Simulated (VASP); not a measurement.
# MoS2 in VASP: further runs, part 3 of 3

VASP 6.6.1. Earlier steps stand in the parts before.

### Step 5. Single point, PBE

This run uses another cell than the first one.

Contents of INCAR:

```
SYSTEM = MoS2
ALGO = Normal ; DIPOL = 0.5 0.5 0.500
EDIFF = 1E-6 ; ENCUT = 400
GGA = PE ; GGA_COMPAT = .FALSE.
IDIPOL = 3 ; ISIF = 2
ISMEAR = 0 ; LASPH = .TRUE.
LCHARG = .FALSE. ; LDIPOL = .TRUE.
LREAL = .FALSE. ; LWAVE = .FALSE.
NBANDS = 20 ; NELM = 120
NELMDL = -8 ; PREC = Accurate
SIGMA = 0.05
```

Contents of KPOINTS:

```
k-points
0
G
  12 12 1
  0 0 0
```

Contents of POSCAR:

```
MoS2
1.0
    3.1690000000      0.0000000000      0.0000000000
   -1.5845000000      2.7444345050      0.0000000000
    0.0000000000      0.0000000000     26.2605920000
S Mo
2 1
Direct
    0.3333333333      0.6666666666      0.4403993634
    0.3333333333      0.6666666666      0.5596006366
    0.6666666667      0.3333333334      0.5000000000
```

Potentials or basis: VASP PAW PBE potentials, release 64 (S, Mo_sv).

Started as:

```
$ cat potpaw_PBE.64/S/POTCAR potpaw_PBE.64/Mo_sv/POTCAR > POTCAR
$ mpirun -np 1 vasp_std > vasp.out
```

OUTCAR:

```text
SYSTEM = MoS2
   EDIFF = 1E-6
   ENCUT = 400
   GGA = PE
   ISIF = 2
   ISMEAR = 0
   LASPH = .TRUE.
   LREAL = .FALSE.
   NELM = 120
   NELMDL = -8
   PREC = Accurate

 ion  position               nearest neighbor table
   1  0.333  0.667  0.440-   3 2.41   3 2.41   3 2.41
   2  0.333  0.667  0.560-   3 2.41   3 2.41   3 2.41
   3  0.667  0.333  0.500-   1 2.41   2 2.41   1 2.41   2 2.41   1 2.41   2 2.41

  LATTYP: Found a hexagonal cell.
 ALAT       =     3.1690000000
 C/A-ratio  =     8.2867125276

  Lattice vectors:

 A1 = (   3.1690000000,   0.0000000000,   0.0000000000)
 A2 = (  -1.5845000000,   2.7444345050,   0.0000000000)
 A3 = (   0.0000000000,   0.0000000000,  26.2605920000)

Analysis of symmetry for initial positions (statically):
=====================================================================
 Subroutine PRICEL returns:
 Original cell was already a primitive cell.

 Routine SETGRP: Setting up the symmetry group for a
 hexagonal supercell.

 Subroutine GETGRP returns: Found 12 space group operations
 (whereof 12 operations were pure point group operations)
 out of a pool of 24 trial point group operations.

The static configuration has the point symmetry D_3h.

Analysis of symmetry for dynamics (positions and initial velocities):
=====================================================================
 Subroutine PRICEL returns:
 Original cell was already a primitive cell.

 Routine SETGRP: Setting up the symmetry group for a
 hexagonal supercell.

 Subroutine GETGRP returns: Found 12 space group operations
 (whereof 12 operations were pure point group operations)
 out of a pool of 24 trial point group operations.

The dynamic configuration has the point symmetry D_3h.

 Subroutine INISYM returns: Found 12 space group operations
 (whereof 12 operations are pure point group operations),
 and found     1 'primitive' translations

----------------------------------------------------------------------------------------

                                     Primitive cell

  volume of cell :     228.3913

  direct lattice vectors                    reciprocal lattice vectors
     3.169000000  0.000000000  0.000000000     0.315556958  0.182186895  0.000000000
    -1.584500000  2.744434505  0.000000000     0.000000000  0.364373789  0.000000000
     0.000000000  0.000000000 26.260592000     0.000000000  0.000000000  0.038079873

  length of vectors
     3.169000000  3.169000000 26.260592000     0.364373789  0.364373789  0.038079873

  position of ions in fractional coordinates (direct lattice)
     0.333333333  0.666666667  0.440399363
     0.333333333  0.666666667  0.559600637
     0.666666667  0.333333333  0.500000000

  ion indices of the primitive-cell ions
   primitive index   ion index
                 1           1
                 2           2
                 3           3

----------------------------------------------------------------------------------------

 KPOINTS: k-points

Automatic generation of k-mesh.
 Grid dimensions read from file:
 generate k-points for:   12   12    1

 Generating k-lattice:

  Cartesian coordinates                     Fractional coordinates (reciprocal lattice)
     0.026296413  0.015182241  0.000000000     0.083333333  0.000000000  0.000000000
     0.000000000  0.030364482  0.000000000     0.000000000  0.083333333  0.000000000
     0.000000000  0.000000000  0.038079873     0.000000000  0.000000000  1.000000000

  Length of vectors
     0.030364482  0.030364482  0.038079873

  Shift w.r.t. Gamma in fractional coordinates (k-lattice)
     0.000000000  0.000000000  0.000000000

 Subroutine IBZKPT returns following result:
 ===========================================

 Found     19 irreducible k-points:

 Following reciprocal coordinates:
            Coordinates               Weight
  0.000000  0.000000  0.000000      1.000000
  0.083333  0.000000  0.000000      6.000000
  0.166667  0.000000  0.000000      6.000000
  0.250000  0.000000  0.000000      6.000000
  0.333333 -0.000000  0.000000      6.000000
  0.416667  0.000000  0.000000      6.000000
[... 11 lines left out ...]
  0.333333  0.250000  0.000000     12.000000
  0.333333  0.333333  0.000000      2.000000
   k-points           NKPTS =     19   k-points in BZ     NKDIM =     19   number of bands    NBANDS=     20
   number of dos      NEDOS =    301   number of ions     NIONS =      3
   total plane-waves  NPLWV = 103680
   dimension x,y,z NGX =    24 NGY =   24 NGZ =  180
   dimension x,y,z NGXF=    48 NGYF=   48 NGZF=  360
   ions per type =               2   1
   NGX,Y,Z   is equivalent  to a cutoff of  12.59, 12.59, 11.40 a.u.
   NGXF,Y,Z  is equivalent  to a cutoff of  25.18, 25.18, 22.79 a.u.
 SYSTEM =  MoS2
   PREC   = accura    normal or accurate (medium, high low for compatibility)
   ISTART =      0    job   : 0-new  1-cont  2-samecut
   ICHARG =      2    charge: 1-file 2-atom 10-const
   ISPIN  =      1    spin polarized calculation?
   LNONCOLLINEAR =      F non collinear calculations
   LSORBIT =      F    spin-orbit coupling
   LASPH  =      T    aspherical Exc in radial PAW
   ENCUT  =  400.0 eV  29.40 Ry    5.42 a.u.   5.17  5.17 42.82*2*pi/ulx,y,z
   NELM   =    120;   NELMIN=  2; NELMDL= -8     # of ELM steps
   EDIFF  = 0.1E-05   stopping-criterion for ELM
   LREAL  =      F    real-space projection
   EDIFFG = 0.1E-04   stopping-criterion for IOM
   NSW    =      0    number of steps for IOM
   IBRION =     -1    ionic relax: 0-MD 1-quasi-New 2-CG
   NFREE  =      0    steps in history (QN), initial steepest desc. (CG)
   ISIF   =      2    stress and relaxation
   ISYM   =      2    0-nonsym 1-usesym 2-fastsym
   POTIM  = 0.5000    time-step for ionic-motion
   TEBEG  =    0.0;   TEEND  =   0.0 temperature during run
   PSTRESS=    0.0 pullay stress
   NELECT =      26.0000    total number of electrons
   NUPDOWN=      -1.0000    fix difference up-down
   EMIN   =  10.00;   EMAX   =-10.00  energy-range for DOS
   EFERMI =   0.00;   METHOD = LEGACY
   ISMEAR =     0;   SIGMA  =   0.05  broadening in eV -4-tet -1-fermi 0-gaus
   EFERMI_NEDOS =   21; number of points for ismear=-14 and -15
   IALGO  =     38    algorithm
   IMIX   =      4    mixing-type and parameters
     AMIX     =   0.40;   BMIX     =  1.00
     AMIX_MAG =   1.60;   BMIX_MAG =  1.00
  volume/ion in A,a.u.               =      76.13       513.75
  Fermi-wavevector in a.u.,A,eV,Ry     =   0.793425  1.499357  8.565191  0.629524
  Thomas-Fermi vector in A             =   1.899358
   LORBIT       =      0    0 simple, 1 ext, 2 COOP (PROOUT), +10 PAW based schemes
   GGA     = PE    functional components
   LHFCALC =     F    Hartree Fock is set to
   AEXX    =    0.0000 exact exchange contribution
   IVDW    =     0    specifies the selected vdW correction
   LEPSILON=     F    determine dielectric tensor
   LRPA    =     F    only Hartree local field effects (RPA)
 non-spin polarized calculation
 Gauss-broadening in eV      SIGMA  =   0.05
  energy-cutoff  :      400.00
  volume of cell :      228.39
 maximum number of plane-waves:      4175
 NGX is ok and might be reduce to    24

 number of electron      26.0000000 magnetization

 dipolmoment           0.000000      0.000000      0.000000 electrons x Angstroem

 Free energy of the ion-electron system (eV)
  ---------------------------------------------------
  ext. energy  EPLUGINS =         0.00000000
  ---------------------------------------------------
  free energy    TOTEN  =       -21.84723759 eV

  energy without entropy =      -21.84723759  energy(sigma->0) =      -21.84723759

 E-fermi :  -2.6186     XC(G=0):  -2.9402

 val. band max:       -2.9243811038   @ k =   0.3333   0.3333   0.0000
 cond. band min:      -1.1938978793   @ k =   0.3333   0.3333   0.0000
 fundamental gap:      1.7304832245
 Fermi energy:        -2.6185960005

 k-point     1 :       0.0000    0.0000    0.0000
  band No.  band energies     occupation
      1     -63.7650      2.00000
      2     -37.9171      2.00000
      3     -37.6966      2.00000
      4     -37.6966      2.00000
      5     -17.0316      2.00000
      6     -15.7319      2.00000
[... 426 lines left out ...]
     19       4.7052      0.00000
     20       6.7140      0.00000

------------------------ aborting loop because EDIFF is reached ----------------------------------------

 vacuum level on the upper side and lower side of the slab       (xc-potential included)        -0.008        -0.008

  FORCE on cell =-STRESS in cart. coord.  units (eV):
  Direction    XX          YY          ZZ          XY          YZ          ZX
  --------------------------------------------------------------------------------------
  -------------------------------------------------------------------------------------
  Total        0.3742536      0.3742536      0.0112202     -0.0000000      0.0000000     -0.0000000
  in kB        2.6254086      2.6254086      0.0787103     -0.0000000      0.0000000     -0.0000000
  external PRESSURE =       1.7765092 kB  Pullay stress =       0.0000000 kB

 VOLUME and BASIS-vectors are now :
 -----------------------------------------------------------------------------
  energy-cutoff  :      400.00
  volume of cell :      228.39
      direct lattice vectors                 reciprocal lattice vectors
     3.169000000  0.000000000  0.000000000     0.315556958  0.182186895  0.000000000
    -1.584500000  2.744434505  0.000000000     0.000000000  0.364373789  0.000000000
     0.000000000  0.000000000 26.260592000     0.000000000  0.000000000  0.038079873

 POSITION                                       TOTAL-FORCE (eV/Angst)
 -----------------------------------------------------------------------------------
     -0.00000      1.82962     11.56515        -0.000000      0.000000     -0.043190
     -0.00000      1.82962     14.69544        -0.000000      0.000000      0.043190
      1.58450      0.91481     13.13030         0.000000     -0.000000      0.000000
 -----------------------------------------------------------------------------------
    total drift:                                0.000000     -0.000000      0.000000

  FREE ENERGIE OF THE ION-ELECTRON SYSTEM (eV)
  ---------------------------------------------------
  free  energy   TOTEN  =       -21.8472375893 eV

  energy  without entropy=      -21.8472375893  energy(sigma->0) =      -21.84723759

 vacuum level on the upper side and lower side of the slab         2.978         2.978
```

stdout:

```text
POSCAR found type information on POSCAR S Mo
 POSCAR found :  2 types and       3 ions
 scaLAPACK will be used
 LDA part: xc-table for (Slater+PW92), standard interpolation
 POSCAR, INCAR and KPOINTS ok, starting setup
 FFT: planning ... GRIDC
 FFT: planning ... GRID_SOFT
 FFT: planning ... GRID
 WAVECAR not read
 entering main loop
```

Wall time 2.8 min (1 thread of AMD EPYC (Zen 3), shared host); peak memory 0.27 GiB.

What came out:

* Free energy: -21.8472 eV
* Largest force: 0.043 eV/Å
* Band gap on the k mesh: 1.73 eV

Forces in eV/Å, atoms in the order of the input:
```
S    0.000  0.000 -0.043
S    0.000  0.000  0.043
Mo   0.000  0.000  0.000
```

### Step 6. Summary

```tsv
level	cell	k mesh	smearing	gap on the mesh (eV)	largest force (eV/Å)
PBE+D3(BJ)	a = 3.185, b = 3.185, c = 26.251 Å, angles 90.0, 90.0, 120.0°, 3 atoms, atomic positions A	12 × 12 × 1	gaussian 0.02 eV	1.67	0.11
PBE	a = 3.169, b = 3.169, c = 30.061 Å, angles 90.0, 90.0, 120.0°, 3 atoms, atomic positions B	12 × 12 × 1	gaussian 0.02 eV	1.73	0.01
PBE	a = 3.185, b = 3.185, c = 26.251 Å, angles 90.0, 90.0, 120.0°, 3 atoms, atomic positions A	9 × 9 × 1	gaussian 0.02 eV	1.67	0.01
PBE	a = 3.169, b = 3.169, c = 26.261 Å, angles 90.0, 90.0, 120.0°, 3 atoms, atomic positions C	12 × 12 × 1	gaussian 0.05 eV	1.73	0.04
```

Alike in all rows: task single point; potentials or basis VASP PAW PBE potentials, release 64 (S, Mo_sv); no spin polarisation; cutoff (eV) 400.

Total energies depend on the potentials used, so only differences within one code and one set of settings carry meaning.
